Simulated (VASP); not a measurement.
Wanted: the native input for a VASP 6.6.1 run.

| Item | Value |
| --- | --- |
| Task | single point |
| Functional | PBEsol |
| Potentials or basis | VASP PAW PBE potentials, release 64 (Si) |
| Cutoff | 520 eV |
| k mesh | 12 × 12 × 12 |
| Occupations | gaussian, width 0.03 eV |
| Spin | no spin polarisation |
| Dipole correction | no |
| Further INCAR settings | ALGO = Normal; EDIFF = 1e-06; NBANDS = 16 |

The structure of Si lies in POSCAR:

```
Si
1.0
   -3.3068932935      3.3068932935      1.9881042481
    3.3068932935     -3.3068932935      1.9881042481
    3.3068932935      3.3068932935     -1.9881042481
Si
4
Direct
    0.1787304307      0.1787304307      0.3574608614
    0.8212695693      0.8212695693      0.6425391386
    0.1787304307      0.8212695693      0.0000000000
    0.8212695693      0.1787304307      0.0000000000
```

The input as run:

INCAR

```
  ALGO = Normal
  EDIFF = 1E-6
  ENCUT = 520
  GGA = PS
  ISIF = 2
  ISMEAR = 0
  LASPH = True
  LCHARG = False
  LREAL = False
  LWAVE = False
  NBANDS = 16
  NELM = 100
  PREC = Accurate
  SIGMA = 0.03
```

KPOINTS

```
k-points
0
Gamma
  12 12 12
```

Potentials or basis: VASP PAW PBE potentials, release 64 (Si).

Command:

```bash
$ cat potpaw_PBE.64/Si/POTCAR > POTCAR
$ mpirun -np 1 vasp_std > vasp.out
```

It gave:

The pressure is -2.0 GPa, the largest force is 0.393 eV/Å and the band gap on the k mesh is zero (bands 8 and 9 overlap by 0.05 eV).

Caveat: the stress differs along the axes, from -6 to 0 GPa; semilocal functionals underestimate gaps, and a narrow one can read as zero; the PAW data sets were made with another functional, which shifts forces and pressure a little.

It took 5.6 min on 1 thread of Intel Xeon 8259CL (shared host), peak memory 0.34 GiB.
